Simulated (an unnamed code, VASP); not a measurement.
# PtSe2: VASP beside the unnamed code

```
CELL_PARAMETERS angstrom
3.72400 0.00000 0.00000
-1.86200 3.03157 0.00000
0.00000 0.00000 5.06200
ATOMIC_POSITIONS crystal
Pt 0.00000 0.00000 0.00000
Se 0.33333 0.66667 0.25000
Se 0.66667 0.33333 0.75000
```

Change from the starting cell: strain -0.0600 x Voigt [0, 1, 0, 0, 0, 0], atoms carried along.

Alike in both runs: task single point; functional PBEsol; k mesh 12 × 12 × 10; occupations gaussian, width 0.15 eV; no spin polarisation.

|  | VASP | unnamed code |
| --- | --- | --- |
| version | VASP 6.6.1 | unnamed code |
| potentials or method | VASP PAW PBE potentials, release 64 (Pt, Se) | scalar-relativistic, plane waves, PAW |
| plane-wave cutoff (eV) | 520 | 420 |
| valence electrons in the cell | 22 | 50 |

```csv
,VASP,unnamed code,unnamed code less VASP
gap on the k mesh at the Fermi level (eV),none,none,-
pressure (GPa),13.8,13.6,-0.22
"traceless stress, the component that is largest in VASP (GPa)",8.17,8.13,-0.041
rms of the force components (eV/Å),0.630,0.618,-0.0122
```

VASP's potentials were made for PBE, not for PBEsol. Atom by atom the forces differ by 0.013 eV/Å (rms over components). A gap of «none» marks a metal or a gap that the smearing closes. VASP's potentials hold 22 valence electrons a cell and the unnamed code's 50, so a difference there can come from the potentials and not from the codes.

Neither program's run includes spin-orbit coupling.

Cost of the runs:

- unnamed code: 31 s of wall time on 1 thread of an Intel Xeon at 2.7 GHz, started by `dft run input.yaml --threads 1 --pin off --max-ram 2560MiB --backend cpu --events-out ev --progress --plain --runs-dir out`.

Each time is that of a single run on a host shared with other jobs, which can slow it. A run may also have computed things that aren't shown. The unnamed code was a development build.
